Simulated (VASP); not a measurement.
Gd3Ru:

```
CELL_PARAMETERS angstrom
6.20740 0.00000 0.00000
-3.10370 5.37577 0.00000
0.00000 0.00000 2.97146
ATOMIC_POSITIONS crystal
Gd 0.50000 0.00000 0.00000
Gd 0.00000 0.50000 0.00000
Gd 0.50000 0.50000 0.00000
Ru 0.00000 0.00000 0.50000
```

The cell was generated, and may not be a known phase.

- Program: VASP 6.6.1
- Task: relaxation of cell and atoms
- Functional: PBE
- Potentials or basis: VASP PAW PBE potentials, release 64 (Gd, Ru_pv)
- Cutoff: 600 eV
- k mesh: 3 × 3 × 6
- Occupations: gaussian, width 0.1 eV
- Spin: collinear spin, ferrimagnetic start
- Starting moments: [7.91, 7.91, 7.91, -0.99] μB

At the start: pressure 0.5 GPa; volume 24.79 Å³/atom.

Problem. How do energy, volume and symmetry change on relaxing?

Solution. Over 5 steps the energy falls by 19.6 meV/atom and the volume is 24.88 Å³/atom (+0.4 %); space group P6/mmm (No. 191, to 0.1 Å) before and after; moment 21.40 μB per cell.

The path:
| step | energy change (eV) | largest force (eV/Å) | pressure (GPa) | volume (Å³) |
| --- | --- | --- | --- | --- |
| 1 | 0.0000 | 0.0000 | 0.48 | 99.16 |
| 2 | -0.0734 | 0.0000 | -0.54 | 100.23 |
| 3 | -0.0735 | 0.0000 | -0.52 | 100.24 |
| 4 | -0.0783 | 0.0000 | -0.02 | 99.37 |
| 5 | -0.0785 | 0.0000 | -0.15 | 99.52 |

Final structure:
```
CELL_PARAMETERS angstrom
6.15618 0.00000 0.00000
-3.07809 5.33141 0.00000
0.00000 0.00000 3.03228
ATOMIC_POSITIONS crystal
Gd 0.50000 0.00000 0.00000
Gd 0.00000 0.50000 0.00000
Gd 0.50000 0.50000 0.00000
Ru 0.00000 0.00000 0.50000
```

Caveat: the k points lie up to 0.39 Å⁻¹ apart in the final cell; semilocal functionals describe open f shells poorly, which spoils levels, moments and volumes.

The PBE cell relaxation behind this (4 atoms in its input) took 9.7 min (wall time) on 4 MPI ranks of AMD EPYC 9R45 (Zen 5). The command was `mpirun -np 4 vasp_std > vasp.out`. The host was shared with other jobs, which can slow a run.
